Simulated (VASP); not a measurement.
Here is a VASP 6.6.1 calculation.

The input INCAR:

```
SYSTEM = LaS3
ALGO = Normal
EDIFF = 1E-6
ENCUT = 520
GGA = PE
ISIF = 2
ISMEAR = 0
LASPH = .TRUE.
LCHARG = .FALSE.
LREAL = .FALSE.
LWAVE = .FALSE.
NBANDS = 22
NELM = 100
PREC = Accurate
SIGMA = 0.1
```

Contents of KPOINTS:

```
k-points
0
G
  6 6 4
  0 0 0
```

Contents of POSCAR:

```
LaS3
1.0
    4.9687582375     -0.0000000033      0.0000000000
   -2.4843791159      4.3030708606      0.0000000000
    0.0000000000      0.0000000000      5.1569331758
La S
1 3
Direct
    0.0000000000      0.0000000000      0.5000000000
    0.3333333333      0.6666666667      0.0000000000
    0.6666666667      0.3333333333      0.0000000000
    0.0000000000      0.0000000000      0.0000000000
```

Potentials or basis: VASP PAW PBE potentials, release 64 (La, S).

Launch:

```sh
$ cat potpaw_PBE.64/La/POTCAR potpaw_PBE.64/S/POTCAR > POTCAR
$ mpirun -np 1 vasp_std > vasp.out
```

(1) Estimate the pressure.

(2) Predict the band gap on the k mesh.

Results:

(1) 0.0 GPa.

(2) zero (an odd number of electrons rules out a gap without spin polarisation).

Caveat: spin-orbit coupling is left out, which moves the levels of the heavy elements; an odd number of electrons without spin polarisation forces a metal; a magnetic or distorted state may lie lower.

Cost: the PBE single point behind this (4 atoms in its input) took 71 s on one MPI rank of virtual AMD Turin. The host was shared with other jobs, which can slow a run.
